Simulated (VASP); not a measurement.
# Al (Fm-3m) in VASP: notebook

Al is run at these levels: PBE, HSE06; tasks: single point.

Everything below comes from runs of VASP 6.6.1. Logs are shortened: lines on timing, memory, paths and dates and some standing lists are left out, and cuts for length are marked.

**1. The cell of the first run**

Symmetry: Fm-3m, No. 225, cubic system. The conventional cell has a = 4.040 Å, b = 4.040 Å, c = 4.040 Å, α = 90.00°, β = 90.00°, γ = 90.00°. Within 3.8 Å of Al (site symmetry m-3m) lie 12 Al at 2.86 Å.

**2. Single point, PBE**

INCAR

```
SYSTEM = Al
ALGO = Normal
EDIFF = 1E-6
ENCUT = 500
GGA = PE
GGA_COMPAT = .False.
ISIF = 2
ISMEAR = -1
LASPH = .True.
LCHARG = .True.
LELF = .True.
LREAL = .False.
LVHAR = .True.
LWAVE = .False.
NBANDS = 8
NELM = 120
PREC = Accurate
SIGMA = 0.1
```

KPOINTS

```
k-points
0
Gamma
  12 12 12
  0 0 0
```

POSCAR

```
Al
1.0
    0.0000000000      2.0200000000      2.0200000000
    2.0200000000      0.0000000000      2.0200000000
    2.0200000000      2.0200000000      0.0000000000
Al
1
Direct
    0.0000000000      0.0000000000      0.0000000000
```

Potentials or basis: VASP PAW PBE potentials, release 64 (Al).

Launch:

```console
$ cat potpaw_PBE.64/Al/POTCAR > POTCAR
$ mpirun -np 1 vasp_std > vasp.out
```

OUTCAR:

```text
SYSTEM = Al
   EDIFF = 1E-6
   ENCUT = 500
   GGA = PE
   ISIF = 2
   ISMEAR = -1
   LASPH = .True.
   LREAL = .False.
   NELM = 120
   PREC = Accurate

 ion  position               nearest neighbor table
   1  0.000  0.000  0.000-

  LATTYP: Found a face centered cubic cell.
 ALAT       =     4.0400000000

  Lattice vectors:

 A1 = (   0.0000000000,   2.0200000000,   2.0200000000)
 A2 = (   2.0200000000,   0.0000000000,   2.0200000000)
 A3 = (   2.0200000000,   2.0200000000,   0.0000000000)

Analysis of symmetry for initial positions (statically):
=====================================================================
 Subroutine PRICEL returns:
 Original cell was already a primitive cell.

 Routine SETGRP: Setting up the symmetry group for a
 face centered cubic supercell.

 Subroutine GETGRP returns: Found 48 space group operations
 (whereof 48 operations were pure point group operations)
 out of a pool of 48 trial point group operations.

The static configuration has the point symmetry O_h .

Analysis of symmetry for dynamics (positions and initial velocities):
=====================================================================
 Subroutine PRICEL returns:
 Original cell was already a primitive cell.

 Routine SETGRP: Setting up the symmetry group for a
 face centered cubic supercell.

 Subroutine GETGRP returns: Found 48 space group operations
 (whereof 48 operations were pure point group operations)
 out of a pool of 48 trial point group operations.

The dynamic configuration has the point symmetry O_h .

 Subroutine INISYM returns: Found 48 space group operations
 (whereof 48 operations are pure point group operations),
 and found     1 'primitive' translations

----------------------------------------------------------------------------------------

                                     Primitive cell

  volume of cell :      16.4848

  direct lattice vectors                    reciprocal lattice vectors
     0.000000000  2.020000000  2.020000000    -0.247524752  0.247524752  0.247524752
     2.020000000  0.000000000  2.020000000     0.247524752 -0.247524752  0.247524752
     2.020000000  2.020000000  0.000000000     0.247524752  0.247524752 -0.247524752

  length of vectors
     2.856711396  2.856711396  2.856711396     0.428725447  0.428725447  0.428725447

  position of ions in fractional coordinates (direct lattice)
     0.000000000  0.000000000  0.000000000

  ion indices of the primitive-cell ions
   primitive index   ion index
                 1           1

----------------------------------------------------------------------------------------

 KPOINTS: k-points

Automatic generation of k-mesh.
 Grid dimensions read from file:
 generate k-points for:   12   12   12

 Generating k-lattice:

  Cartesian coordinates                     Fractional coordinates (reciprocal lattice)
    -0.020627063  0.020627063  0.020627063     0.083333333  0.000000000  0.000000000
     0.020627063 -0.020627063  0.020627063     0.000000000  0.083333333  0.000000000
     0.020627063  0.020627063 -0.020627063     0.000000000  0.000000000  0.083333333

  Length of vectors
     0.035727121  0.035727121  0.035727121

  Shift w.r.t. Gamma in fractional coordinates (k-lattice)
     0.000000000  0.000000000  0.000000000

 Subroutine IBZKPT returns following result:
 ===========================================

 Found     72 irreducible k-points:

 Following reciprocal coordinates:
            Coordinates               Weight
  0.000000  0.000000  0.000000      1.000000
  0.083333  0.000000  0.000000      8.000000
  0.166667  0.000000  0.000000      8.000000
  0.250000  0.000000  0.000000      8.000000
  0.333333  0.000000  0.000000      8.000000
  0.416667  0.000000  0.000000      8.000000
[... 16 lines left out ...]
  0.500000  0.166667  0.000000     24.000000
 -0.416667  0.166667  0.000000     24.000000
 [... further k-points ...]
   k-points           NKPTS =     72   k-points in BZ     NKDIM =     72   number of bands    NBANDS=      8
   number of dos      NEDOS =    301   number of ions     NIONS =      1
   total plane-waves  NPLWV =  13824
   dimension x,y,z NGX =    24 NGY =   24 NGZ =   24
   dimension x,y,z NGXF=    48 NGYF=   48 NGZF=   48
   ions per type =               1
   NGX,Y,Z   is equivalent  to a cutoff of  13.97, 13.97, 13.97 a.u.
   NGXF,Y,Z  is equivalent  to a cutoff of  27.93, 27.93, 27.93 a.u.
 SYSTEM =  Al
   PREC   = accura    normal or accurate (medium, high low for compatibility)
   ISTART =      0    job   : 0-new  1-cont  2-samecut
   ICHARG =      2    charge: 1-file 2-atom 10-const
   ISPIN  =      1    spin polarized calculation?
   LNONCOLLINEAR =      F non collinear calculations
   LSORBIT =      F    spin-orbit coupling
   LASPH  =      T    aspherical Exc in radial PAW
   ENCUT  =  500.0 eV  36.75 Ry    6.06 a.u.   5.21  5.21  5.21*2*pi/ulx,y,z
   NELM   =    120;   NELMIN=  2; NELMDL= -5     # of ELM steps
   EDIFF  = 0.1E-05   stopping-criterion for ELM
   LREAL  =      F    real-space projection
   EDIFFG = 0.1E-04   stopping-criterion for IOM
   NSW    =      0    number of steps for IOM
   IBRION =     -1    ionic relax: 0-MD 1-quasi-New 2-CG
   NFREE  =      0    steps in history (QN), initial steepest desc. (CG)
   ISIF   =      2    stress and relaxation
   ISYM   =      2    0-nonsym 1-usesym 2-fastsym
   POTIM  = 0.5000    time-step for ionic-motion
   TEBEG  =    0.0;   TEEND  =   0.0 temperature during run
   PSTRESS=    0.0 pullay stress
   NELECT =       3.0000    total number of electrons
   NUPDOWN=      -1.0000    fix difference up-down
   EMIN   =  10.00;   EMAX   =-10.00  energy-range for DOS
   EFERMI =   0.00;   METHOD = LEGACY
   ISMEAR =    -1;   SIGMA  =   0.10  broadening in eV -4-tet -1-fermi 0-gaus
   EFERMI_NEDOS =   21; number of points for ismear=-14 and -15
   IALGO  =     38    algorithm
   IMIX   =      4    mixing-type and parameters
     AMIX     =   0.40;   BMIX     =  1.00
     AMIX_MAG =   1.60;   BMIX_MAG =  1.00
  volume/ion in A,a.u.               =      16.48       111.25
  Fermi-wavevector in a.u.,A,eV,Ry     =   0.927728  1.753151 11.710246  0.860679
  Thomas-Fermi vector in A             =   2.053828
   LORBIT       =      0    0 simple, 1 ext, 2 COOP (PROOUT), +10 PAW based schemes
   GGA     = PE    functional components
   LHFCALC =     F    Hartree Fock is set to
   AEXX    =    0.0000 exact exchange contribution
   IVDW    =     0    specifies the selected vdW correction
   LEPSILON=     F    determine dielectric tensor
   LRPA    =     F    only Hartree local field effects (RPA)
 non-spin polarized calculation
  energy-cutoff  :      500.00
  volume of cell :       16.48
 maximum number of plane-waves:       444
 NGX is ok and might be reduce to    24

 number of electron       3.0000000 magnetization

 Free energy of the ion-electron system (eV)
  ---------------------------------------------------
  ext. energy  EPLUGINS =         0.00000000
  ---------------------------------------------------
  free energy    TOTEN  =        -3.75984943 eV

  energy without entropy =       -3.74711511  energy(sigma->0) =       -3.75348227

 E-fermi :   7.9076     XC(G=0): -10.1996

 val. band max:        7.7717855060   @ k =   0.5000   0.2500   0.0833
 cond. band min:       7.9536585376   @ k =  -0.4167   0.4167   0.0833
 fundamental gap:      0.1818730316
 Fermi energy:         7.9076448006

 k-point     1 :       0.0000    0.0000    0.0000
  band No.  band energies     occupation
      1      -3.1307      2.00000
      2      20.6345      0.00000
      3      20.6345      0.00000
      4      20.6345      0.00000
      5      22.1337      0.00000
      6      22.1337      0.00000
      7      22.1337      0.00000
      8      24.4826      0.00000

 k-point     2 :       0.0833    0.0000    0.0000
  band No.  band energies     occupation
      1      -2.9419      2.00000
      2      18.0191      0.00000
      3      20.0668      0.00000
      4      20.0668      0.00000
      5      22.7934      0.00000
      6      22.9903      0.00000
      7      22.9903      0.00000
      8      26.3074      0.00000

 k-point     3 :       0.1667    0.0000    0.0000
  band No.  band energies     occupation
      1      -2.3769      2.00000
      2      14.6556      0.00000
      3      19.3667      0.00000
      4      19.3667      0.00000
      5      22.6066      0.00000
      6      24.0530      0.00000
      7      24.0530      0.00000
      8      25.2913      0.00000

 k-point     4 :       0.2500    0.0000    0.0000
  band No.  band energies     occupation
      1      -1.4401      2.00000
      2      11.4513      0.00000
      3      18.9249      0.00000
      4      18.9249      0.00000
      5      22.3742      0.00000
      6      22.7767      0.00000
      7      22.7767      0.00000
      8      26.7824      0.00000

 k-point     5 :       0.3333    0.0000    0.0000
  band No.  band energies     occupation
      1      -0.1389      2.00000
      2       8.5060      0.00503
      3      18.7860      0.00000
      4      18.7860      0.00000
      5      21.3808      0.00000
      6      21.3808      0.00000
      7      22.3493      0.00000
      8      25.3540      0.00000
[... 177 lines left out ...]
 k-point    22 :       0.4167    0.1667    0.0000
  band No.  band energies     occupation
      1       1.0274      2.00000
      2       8.1986      0.10339
      3      15.3042      0.00000
      4      15.9230      0.00000
      5      17.6479      0.00000
      6      24.7896      0.00000
      7      24.9761      0.00000
      8      27.7986      0.00000

 k-point    23 :       0.5000    0.1667    0.0000
  band No.  band energies     occupation
      1       2.7878      2.00000
      2       5.6752      2.00000
      3      14.2325      0.00000
      4      16.1977      0.00000
      5      17.9822      0.00000
      6      23.9988      0.00000
      7      26.3205      0.00000
      8      28.3042      0.00000

 k-point    24 :      -0.4167    0.1667    0.0000
  band No.  band energies     occupation
      1       3.4481      2.00000
      2       4.9022      2.00000
      3      13.5002      0.00000
      4      16.7949      0.00000
      5      18.6490      0.00000
      6      23.3116      0.00000
      7      26.0233      0.00000
      8      29.0006      0.00000

 [... further k-points ...]

------------------------ aborting loop because EDIFF is reached ----------------------------------------

  FORCE on cell =-STRESS in cart. coord.  units (eV):
  Direction    XX          YY          ZZ          XY          YZ          ZX
  --------------------------------------------------------------------------------------
  -------------------------------------------------------------------------------------
  Total        0.0146939      0.0146939      0.0146939     -0.0000000     -0.0000000     -0.0000000
  in kB        1.4281136      1.4281136      1.4281136     -0.0000000     -0.0000000     -0.0000000
  external PRESSURE =       1.4281136 kB  Pullay stress =       0.0000000 kB

 VOLUME and BASIS-vectors are now :
 -----------------------------------------------------------------------------
  energy-cutoff  :      500.00
  volume of cell :       16.48
      direct lattice vectors                 reciprocal lattice vectors
     0.000000000  2.020000000  2.020000000    -0.247524752  0.247524752  0.247524752
     2.020000000  0.000000000  2.020000000     0.247524752 -0.247524752  0.247524752
     2.020000000  2.020000000  0.000000000     0.247524752  0.247524752 -0.247524752

 POSITION                                       TOTAL-FORCE (eV/Angst)
 -----------------------------------------------------------------------------------
      0.00000      0.00000      0.00000         0.000000      0.000000      0.000000
 -----------------------------------------------------------------------------------
    total drift:                                0.000000     -0.000000      0.000000

  FREE ENERGIE OF THE ION-ELECTRON SYSTEM (eV)
  ---------------------------------------------------
  free  energy   TOTEN  =        -3.7598494319 eV

  energy  without entropy=       -3.7471151139  energy(sigma->0) =       -3.75348227
```

Wall time 8.6 s (1 thread of Intel Xeon 8481C, shared host); peak memory 0.13 GiB.

What came out:

```yaml
Free_energy: -3.7598 eV
Pressure: 0.1 GPa
Band_gap_on_the_k_mesh: zero (an odd number of electrons rules out a gap without spin polarisation)
```

Levels at points of the mesh, in eV from the Fermi level:
```tsv
k point	band 1	band 2	band 3	band 4
(0.00, 0.00, 0.00)	-11.04	12.73	12.73	12.73
(0.50, 0.00, 0.00)	-4.49	-4.28	11.52	11.52
(0.50, 0.50, 0.00)	-2.82	-1.50	5.36	5.70
```

**3. Single point, HSE06**

This run uses another cell than the first one, of 15.66 Å³/atom.

POSCAR

```
Al
1.0
    0.0000000000      1.9857560964      1.9857560964
    1.9857560964      0.0000000000      1.9857560964
    1.9857560964      1.9857560964      0.0000000000
Al
1
Direct
    0.0000000000      0.0000000000      0.0000000000
```

INCAR.step1

```
SYSTEM = Al
  ALGO = Normal
  EDIFF = 1E-5
  ENCUT = 400
  GGA = PE
  GGA_COMPAT = .FALSE.
  ISIF = 2
  ISMEAR = -1
  LASPH = .TRUE.
  LCHARG = .FALSE.
  LREAL = .FALSE.
  LWAVE = .TRUE.
  NBANDS = 8
  NELM = 120
  PREC = Accurate
  SIGMA = 0.1
```

INCAR.step2

```
SYSTEM = Al
  ALGO = Normal
  EDIFF = 1E-6
  ENCUT = 400
  GGA = PE
  GGA_COMPAT = .FALSE.
  HFSCREEN = 0.2079
  ISIF = 2
  ISMEAR = -1
  ISTART = 1
  LASPH = .TRUE.
  LCHARG = .FALSE.
  LHFCALC = .TRUE.
  LREAL = .FALSE.
  LWAVE = .FALSE.
  NBANDS = 8
  NELM = 120
  PREC = Accurate
  PRECFOCK = Normal
  SIGMA = 0.1
```

KPOINTS

```
k-points
0
G
  6 6 6
  0 0 0
```

Potentials or basis: VASP PAW PBE potentials, release 64 (Al).

Launch:

```console
$ cat potpaw_PBE.64/Al/POTCAR > POTCAR
$ cp INCAR.step1 INCAR
$ mpirun -np 1 vasp_std > vasp.out
$ cp INCAR.step2 INCAR
$ mpirun -np 1 vasp_std > vasp.out
```

OUTCAR:

```text
SYSTEM = Al
   EDIFF = 1E-6
   ENCUT = 400
   GGA = PE
   HFSCREEN = 0.2079
   ISIF = 2
   ISMEAR = -1
   ISTART = 1
   LASPH = .TRUE.
   LHFCALC = .TRUE.
   LREAL = .FALSE.
   NELM = 120
   PREC = Accurate
   PRECFOCK = Normal

 ion  position               nearest neighbor table
   1  0.000  0.000  0.000-

  LATTYP: Found a face centered cubic cell.
 ALAT       =     3.9715121928

  Lattice vectors:

 A1 = (   0.0000000000,   1.9857560964,   1.9857560964)
 A2 = (   1.9857560964,   0.0000000000,   1.9857560964)
 A3 = (   1.9857560964,   1.9857560964,   0.0000000000)

Analysis of symmetry for initial positions (statically):
=====================================================================
 Subroutine PRICEL returns:
 Original cell was already a primitive cell.

 Routine SETGRP: Setting up the symmetry group for a
 face centered cubic supercell.

 Subroutine GETGRP returns: Found 48 space group operations
 (whereof 48 operations were pure point group operations)
 out of a pool of 48 trial point group operations.

The static configuration has the point symmetry O_h .
[... 156 lines left out ...]

 E-fermi :   9.0380     XC(G=0):  -8.5589

 val. band max:        7.8730874358   @ k =  -0.3333   0.5000   0.1667
 cond. band min:       9.1354216882   @ k =   0.3333   0.0000   0.0000
 fundamental gap:      1.2623342524
 Fermi energy:         9.0379856922

 k-point     1 :       0.0000    0.0000    0.0000
  band No.  band energies     occupation
      1      -4.5543      2.00000
      2      22.5710      0.00000
      3      22.5710      0.00000
      4      22.5710      0.00000
      5      24.4888      0.00000
      6      24.4888      0.00000
      7      24.4888      0.00000
      8      26.3881      0.00000
[... 155 lines left out ...]
 k-point    16 :      -0.3333    0.5000    0.1667
  band No.  band energies     occupation
      1       6.1127      2.00000
      2       7.8731      1.99998
      3       9.4367      0.03641
      4      11.5123      0.00000
      5      21.8570      0.00000
      6      24.0394      0.00000
      7      30.5421      0.00000
      8      31.7795      0.00000

------------------------ aborting loop because EDIFF is reached ----------------------------------------

  FORCE on cell =-STRESS in cart. coord.  units (eV):
  Direction    XX          YY          ZZ          XY          YZ          ZX
  --------------------------------------------------------------------------------------
  -------------------------------------------------------------------------------------
  Total        0.3963793      0.3963793      0.3963793      0.0000000      0.0000000      0.0000000
  in kB       40.5521455     40.5521455     40.5521455      0.0000000      0.0000000      0.0000000
  external PRESSURE =      40.5521455 kB  Pullay stress =       0.0000000 kB

 VOLUME and BASIS-vectors are now :
 -----------------------------------------------------------------------------
  energy-cutoff  :      400.00
  volume of cell :       15.66
      direct lattice vectors                 reciprocal lattice vectors
     0.000000000  1.985756096  1.985756096    -0.251793259  0.251793259  0.251793259
     1.985756096  0.000000000  1.985756096     0.251793259 -0.251793259  0.251793259
     1.985756096  1.985756096  0.000000000     0.251793259  0.251793259 -0.251793259

 POSITION                                       TOTAL-FORCE (eV/Angst)
 -----------------------------------------------------------------------------------
      0.00000      0.00000      0.00000         0.000000     -0.000000     -0.000000
 -----------------------------------------------------------------------------------
    total drift:                                0.000000      0.000000      0.000000

  FREE ENERGIE OF THE ION-ELECTRON SYSTEM (eV)
  ---------------------------------------------------
  free  energy   TOTEN  =        -4.1734717582 eV

  energy  without entropy=       -4.1621559878  energy(sigma->0) =       -4.16781387
```

OSZICAR.step1:

```text
N       E                     dE             d eps       ncg     rms          rms(c)
DAV:   1    -0.249467412121E+01   -0.24947E+01   -0.75168E+02   264   0.156E+02
DAV:   2    -0.382085425936E+01   -0.13262E+01   -0.13256E+01   344   0.156E+01
DAV:   3    -0.382804269126E+01   -0.71884E-02   -0.71883E-02   336   0.144E+00
DAV:   4    -0.382804590015E+01   -0.32089E-05   -0.32086E-05   392   0.280E-02
DAV:   5    -0.382804590739E+01   -0.72433E-08   -0.69778E-08   312   0.952E-04    0.137E+00
DAV:   6    -0.381453185235E+01    0.13514E-01   -0.14026E-03   368   0.172E-01    0.796E-01
DAV:   7    -0.380476810138E+01    0.97638E-02   -0.42405E-03   320   0.279E-01    0.155E-01
DAV:   8    -0.380476344522E+01    0.46562E-05   -0.11457E-05   360   0.229E-02
   1 F= -.38047634E+01 E0= -.37989892E+01  d E =-.115485E-01
```

Run time: 54 s. Hardware: 1 thread of Intel Xeon 8481C, shared host; peak memory 0.21 GiB.

What came out:

```yaml
Free_energy: -4.1735 eV
Pressure: 4.1 GPa
Band_gap_on_the_k_mesh: zero (an odd number of electrons rules out a gap without spin polarisation)
```

Caveat: the k points lie up to 0.46 Å⁻¹ apart, too coarse for converged energies and pressures of a metal; the PAW data sets were made with another functional, which shifts forces and pressure a little.

The gap in the log of VASP goes by the Fermi energy; the results here count the filled bands.